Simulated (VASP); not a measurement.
# Zn5Cd3Ge8As16 (P1) in VASP: single point with HSE06

Aim: the single point of Zn5Cd3Ge8As16 with HSE06.

Program: VASP 6.6.1. These are calculated values, not measurements. Logs are shortened: lines on timing, memory, paths and dates and some standing lists are left out, and cuts for length are marked.

### Step 1. The cell of the first run

The typed cell holds 64 atoms: a = 11.508 Å, b = 11.523 Å, c = 11.255 Å, α = 90.00°, β = 90.00°, γ = 90.01°.

### Step 2. Single point, HSE06

POSCAR reads:

```
Zn5Cd3Ge8As16
1.0
   11.5079320000     -0.0013510000     -0.0003040000
   -0.0013490000     11.5229630000     -0.0003040000
   -0.0002910000     -0.0002920000     11.2551250000
Zn Cd Ge As
10 6 16 32
Direct
    0.9980260000      0.0006860000      0.0024950000
    0.4996430000      0.9965480000      0.0016460000
    0.4997120000      0.5012260000      0.0029950000
    0.9992770000      0.2456720000      0.2509570000
    0.9984070000      0.7513500000      0.2516590000
    0.4997060000      0.7481970000      0.2504870000
    0.7496290000      0.9994420000      0.7504490000
    0.2479890000      0.7489010000      0.4963170000
    0.7498810000      0.2455800000      0.4988390000
    0.7501330000      0.7515140000      0.4979520000
    0.0013390000      0.4993420000      0.0054890000
    0.5026820000      0.2523250000      0.2505520000
    0.2534900000      0.9986390000      0.7522050000
    0.2506440000      0.5035440000      0.7526360000
    0.7503780000      0.4967570000      0.7511330000
    0.2482520000      0.2539130000      0.5004000000
    0.9962460000      0.9976380000      0.4973560000
    0.9982990000      0.5027970000      0.4959580000
    0.5045320000      0.9952710000      0.4981000000
    0.5045830000      0.5055760000      0.5003640000
    0.2490630000      0.9966520000      0.2498960000
    0.2501360000      0.5055060000      0.2490570000
    0.7529690000      0.9977840000      0.2485610000
    0.7512660000      0.5030930000      0.2505930000
    0.2506620000      0.2476150000      0.0003980000
    0.2535830000      0.7540720000      0.0024690000
    0.7503090000      0.2448690000      0.0018010000
    0.7485300000      0.7551220000      0.0002350000
    0.9955790000      0.2450550000      0.7472780000
    0.9977420000      0.7560740000      0.7485820000
    0.5070370000      0.2490980000      0.7518350000
    0.5036260000      0.7534480000      0.7491260000
    0.1263260000      0.1233910000      0.1258130000
    0.1320270000      0.6352360000      0.1310300000
    0.6297690000      0.1155110000      0.1204230000
    0.6258390000      0.6256800000      0.1240410000
    0.1131200000      0.1207540000      0.6235790000
    0.1171330000      0.6314940000      0.6201970000
    0.6265380000      0.1221620000      0.6246010000
    0.6238350000      0.6320900000      0.6217030000
    0.3668760000      0.3815070000      0.1203800000
    0.3761390000      0.8756200000      0.1271810000
    0.8678490000      0.3670150000      0.1325400000
    0.8759910000      0.8742980000      0.1259480000
    0.3747320000      0.1122740000      0.3760250000
    0.3751170000      0.6241420000      0.3757190000
    0.8738170000      0.1226080000      0.3736760000
    0.8741740000      0.6275390000      0.3741540000
    0.1188430000      0.3832320000      0.3655560000
    0.1228740000      0.8740440000      0.3740400000
    0.6332310000      0.3839830000      0.3820520000
    0.6278030000      0.8734080000      0.3713450000
    0.3905650000      0.3768770000      0.6263970000
    0.3804720000      0.8680170000      0.6172770000
    0.8794920000      0.3687270000      0.6162560000
    0.8715770000      0.8763130000      0.6232590000
    0.1227200000      0.3598840000      0.8724960000
    0.1202840000      0.8710890000      0.8820980000
    0.6216110000      0.3686340000      0.8853800000
    0.6245400000      0.8783340000      0.8747660000
    0.3837350000      0.1299030000      0.8811750000
    0.3834090000      0.6341840000      0.8810750000
    0.8734370000      0.1230480000      0.8746140000
    0.8748460000      0.6371410000      0.8756650000
```

INCAR.step1 reads:

```
  ALGO = Normal
  EDIFF = 1E-5
  ENCUT = 520
  GGA = PE
  ISIF = 2
  ISMEAR = -1
  LASPH = T
  LCHARG = F
  LREAL = Auto
  LUSENCCL = F
  LWAVE = T
  NBANDS = 326
  NELM = 60
  PREC = Accurate
  SIGMA = 0.05
```

INCAR.step2 reads:

```
  ALGO = Normal
  EDIFF = 1E-6
  ENCUT = 520
  GGA = PE
  HFSCREEN = 0.2079
  ISIF = 2
  ISMEAR = -1
  ISTART = 1
  LASPH = T
  LCHARG = F
  LHFCALC = T
  LREAL = Auto
  LUSENCCL = F
  LWAVE = F
  NBANDS = 326
  NELM = 60
  PREC = Accurate
  PRECFOCK = Fast
  SIGMA = 0.05
```

KPOINTS reads:

```
k-points
0
Gamma
  1 1 1
```

Potentials or basis: VASP PAW PBE potentials, release 64 (Zn, Cd, Ge_d, As).

Command:

```bash
$ cat potpaw_PBE.64/Zn/POTCAR potpaw_PBE.64/Cd/POTCAR potpaw_PBE.64/Ge_d/POTCAR potpaw_PBE.64/As/POTCAR > POTCAR
$ cp INCAR.step1 INCAR
$ mpirun -np 1 vasp_gam > vasp.out
$ cp INCAR.step2 INCAR
$ mpirun -np 1 vasp_gam > vasp.out
```

OUTCAR:

```text
EDIFF = 1E-6
   ENCUT = 520
   GGA = PE
   HFSCREEN = 0.2079
   ISIF = 2
   ISMEAR = -1
   ISTART = 1
   LASPH = T
   LHFCALC = T
   LREAL = Auto
   NELM = 60
   PREC = Accurate
   PRECFOCK = Fast

 ion  position               nearest neighbor table
   1  0.998  0.001  0.002-  44 2.45  58 2.46  33 2.47  63 2.47
   2  0.500  0.997  0.002-  35 2.43  42 2.44  60 2.44  61 2.45
   3  0.500  0.501  0.003-  41 2.45  36 2.45  62 2.45  59 2.46
   4  0.999  0.246  0.251-  47 2.45  43 2.45  49 2.46  33 2.47
   5  0.998  0.751  0.252-  50 2.44  48 2.45  44 2.45  34 2.45
   6  0.500  0.748  0.250-  46 2.47  52 2.47  42 2.47  36 2.48
[... 56 lines left out ...]
  63  0.873  0.123  0.875-  29 2.45   7 2.45  27 2.46   1 2.47
  64  0.875  0.637  0.876-  30 2.43  28 2.43  15 2.58  11 2.60

  LATTYP: Found a triclinic cell.
 ALAT       =    16.2833963221
 B/A-ratio  =     0.7067279980
 C/A-ratio  =     0.6912025467
 COS(alpha) =     0.0000522684
 COS(beta)  =     0.0000739658
 COS(gamma) =     0.7065620770

  Lattice vectors:

 A1 = (  11.5065830000,  11.5216120000,  -0.0006080000)
 A2 = (  11.5079320000,  -0.0013510000,  -0.0003040000)
 A3 = (   0.0002910000,   0.0002920000, -11.2551250000)

Analysis of symmetry for initial positions (statically):
=====================================================================
 Subroutine PRICEL returns:
 Original cell was already a primitive cell.

 Routine SETGRP: Setting up the symmetry group for a
 triclinic supercell.

 Subroutine GETGRP returns: Found  1 space group operations
 (whereof  1 operations were pure point group operations)
 out of a pool of  2 trial point group operations.

The static configuration has the point symmetry C_1 .

Analysis of symmetry for dynamics (positions and initial velocities):
=====================================================================
 Subroutine PRICEL returns:
 Original cell was already a primitive cell.

 Routine SETGRP: Setting up the symmetry group for a
 triclinic supercell.

 Subroutine GETGRP returns: Found  1 space group operations
 (whereof  1 operations were pure point group operations)
 out of a pool of  2 trial point group operations.

The dynamic configuration has the point symmetry C_1 .

 Subroutine INISYM returns: Found  1 space group operations
 (whereof  1 operations are pure point group operations),
[... 206 lines left out ...]
   PSTRESS=    0.0 pullay stress
   NELECT =     576.0000    total number of electrons
   NUPDOWN=      -1.0000    fix difference up-down
   EMIN   =  10.00;   EMAX   =-10.00  energy-range for DOS
   EFERMI =   0.00;   METHOD = LEGACY
   ISMEAR =    -1;   SIGMA  =   0.05  broadening in eV -4-tet -1-fermi 0-gaus
   EFERMI_NEDOS =   21; number of points for ismear=-14 and -15
   IALGO  =     38    algorithm
   IMIX   =      1    mixing-type and parameters
     AMIX     =   0.40;   BMIX     =  1.00
     AMIX_MAG =   1.60;   BMIX_MAG =  1.00
  volume/ion in A,a.u.               =      23.32       157.37
  Fermi-wavevector in a.u.,A,eV,Ry     =   1.191914  2.252392 19.329252  1.420660
  Thomas-Fermi vector in A             =   2.327965
   LORBIT       =      0    0 simple, 1 ext, 2 COOP (PROOUT), +10 PAW based schemes
   GGA     = PE    functional components
   LHFCALC =     T    Hartree Fock is set to
   PRECFOCK=fast      Normal, Fast or Accurate (Low or Medium for compatibility)
   ENCUT4O =  -1.0   cutoff for four orbital integrals eV
   NKREDX  =     1    reduce k-point grid by
   NKREDY  =     1    reduce k-point grid by
   NKREDZ  =     1    reduce k-point grid by
   AEXX    =    0.2500 exact exchange contribution
   HFSCREEN=    0.2079 screening length (either q_TF or 0.3 A-1)
   HFSCREENC=   0.2079 screening length for correlation (either q_TF or 0.3 A-1)
   ENCUTFOCK=  -1.0 apply spherical cutoff to Coloumb kernel
   IVDW    =     0    specifies the selected vdW correction
   LEPSILON=     F    determine dielectric tensor
   LRPA    =     F    only Hartree local field effects (RPA)
 non-spin polarized calculation
  energy-cutoff  :      520.00
  volume of cell :     1492.49
 maximum number of plane-waves:     20063
 NGX is ok and might be reduce to    90
  NGX = 48; NGY = 48; NGZ = 48

 number of electron     575.9999957 magnetization

 Free energy of the ion-electron system (eV)
  ---------------------------------------------------
  ext. energy  EPLUGINS =         0.00000000
  ---------------------------------------------------
  free energy    TOTEN  =      -290.36088382 eV

  energy without entropy =     -290.36047441  energy(sigma->0) =     -290.36067911

 E-fermi :   3.4901     XC(G=0):  -7.8859

 val. band max:        3.0591245530   @ k =   0.0000   0.0000   0.0000
 cond. band min:       3.9133825298   @ k =   0.0000   0.0000   0.0000
 fundamental gap:      0.8542579767
 Fermi energy:         3.4900722021

 k-point     1 :       0.0000    0.0000    0.0000
  band No.  band energies     occupation
      1     -25.2052      2.00000
      2     -25.2030      2.00000
      3     -25.2015      2.00000
      4     -25.2013      2.00000
      5     -25.1994      2.00000
      6     -25.1958      2.00000
[... 292 lines left out ...]
    299       5.0668      0.00000
    300       5.1479      0.00000
 [bands above 300 left out]

------------------------ aborting loop because EDIFF is reached ----------------------------------------

  FORCE on cell =-STRESS in cart. coord.  units (eV):
  Direction    XX          YY          ZZ          XY          YZ          ZX
  --------------------------------------------------------------------------------------
  -------------------------------------------------------------------------------------
  Total       12.2808129     12.3453612      9.7144805      0.7192863      0.5883294      0.6888066
  in kB       13.1833543     13.2526464     10.4284171      0.7721481      0.6315669      0.7394284
  external PRESSURE =      12.2881393 kB  Pullay stress =       0.0000000 kB

 VOLUME and BASIS-vectors are now :
 -----------------------------------------------------------------------------
  energy-cutoff  :      520.00
  volume of cell :     1492.49
      direct lattice vectors                 reciprocal lattice vectors
    11.507932000 -0.001351000 -0.000304000     0.086896587  0.000010173  0.000002247
    -0.001349000 11.522963000 -0.000304000     0.000010188  0.086783236  0.000002252
    -0.000291000 -0.000292000 11.255125000     0.000002347  0.000002344  0.088848414

 POSITION                                       TOTAL-FORCE (eV/Angst)
 -----------------------------------------------------------------------------------
     11.48521      0.00656      0.02778         0.004104      0.017844     -0.026565
      5.74851     11.48251      0.01807         0.029529      0.010118     -0.021415
      5.74997      5.77493      0.03340         0.012809      0.026051     -0.022269
     11.49921      2.82945      2.82417         0.007577      0.011581     -0.039379
     11.48851      8.65636      2.83192         0.013788      0.015906     -0.028327
      5.74950      8.62070      2.81888         0.042460      0.013854     -0.015119
[... 56 lines left out ...]
     10.05103      1.41644      9.84359         0.021190      0.422868      0.045698
     10.06655      7.34031      9.85526         0.020991      0.447455      0.031560
 -----------------------------------------------------------------------------------
    total drift:                                0.009303     -0.016017      0.017893

  FREE ENERGIE OF THE ION-ELECTRON SYSTEM (eV)
  ---------------------------------------------------
  free  energy   TOTEN  =      -290.3608838189 eV

  energy  without entropy=     -290.3604744092  energy(sigma->0) =     -290.36067911
```

Wall time 7 min (1 × NVIDIA H100 80GB with 1 thread of Intel Xeon 8481C, shared host); peak memory 1.8 GiB.

Results:

```
Free energy            : -290.3609 eV
Pressure               : 1.2 GPa
Largest force          : 0.499 eV/Å
Band gap on the k mesh : 0.85 eV
```

Forces on the atoms (eV/Å):
```
Zn   0.004  0.018 -0.027
Zn   0.030  0.010 -0.021
Zn   0.013  0.026 -0.022
Zn   0.008  0.012 -0.039
Zn   0.014  0.016 -0.028
Zn   0.042  0.014 -0.015
Zn   0.028  0.012 -0.023
Zn   0.008  0.011 -0.013
Zn   0.011  0.009 -0.030
Zn   0.003  0.034 -0.020
Cd  -0.012 -0.002 -0.037
Cd  -0.006 -0.021 -0.031
Cd   0.003 -0.027 -0.068
Cd  -0.013  0.000 -0.020
Cd  -0.002 -0.011 -0.037
Cd  -0.014 -0.009 -0.040
Ge  -0.075 -0.043  0.015
Ge  -0.046 -0.059 -0.016
Ge  -0.088 -0.073 -0.008
Ge  -0.039 -0.077  0.002
Ge  -0.048 -0.054  0.001
Ge  -0.082 -0.085  0.006
Ge  -0.103 -0.039 -0.004
Ge  -0.080 -0.040  0.005
Ge  -0.091 -0.023 -0.012
Ge  -0.045 -0.073  0.011
Ge  -0.083 -0.076  0.018
Ge   0.010 -0.080  0.012
Ge  -0.037 -0.100 -0.020
Ge  -0.087 -0.097  0.027
Ge  -0.101 -0.036  0.031
Ge  -0.084 -0.022 -0.027
As   0.447  0.005  0.023
As   0.408 -0.030 -0.045
As   0.481  0.058  0.083
As   0.457  0.010  0.050
As  -0.353  0.059  0.018
As  -0.364  0.021  0.008
As  -0.386  0.012 -0.036
As  -0.384  0.054  0.003
As  -0.375  0.034 -0.034
As  -0.405  0.044 -0.021
As  -0.346  0.032  0.001
As  -0.397  0.006 -0.063
As   0.068 -0.354  0.034
As   0.065 -0.380  0.021
As   0.032 -0.384  0.002
As   0.021 -0.403 -0.036
As   0.050  0.492  0.065
As   0.022  0.453  0.086
As  -0.051  0.420 -0.014
As   0.012  0.411  0.041
As   0.411  0.010  0.007
As   0.476  0.042  0.048
As   0.461  0.034  0.067
As   0.447  0.017  0.052
As   0.073 -0.341  0.028
As   0.018 -0.337 -0.004
As   0.052 -0.405 -0.007
As   0.004 -0.380 -0.029
As   0.003  0.423 -0.005
As  -0.026  0.392  0.015
As   0.021  0.423  0.046
As   0.021  0.447  0.032
```

Levels at points of the mesh, in eV from the valence-band top:
```
           k point  band 284  band 285  band 286  band 287  band 288  band 289  band 290  band 291  band 292  band 293
(0.00, 0.00, 0.00)     -0.71     -0.67     -0.13     -0.12      0.00      0.85      1.26      1.27      1.34      1.36
```

Caveat: the k points lie up to 0.56 Å⁻¹ apart; the PAW data sets were made with another functional, which shifts forces and pressure a little. A k mesh can miss the band edges.
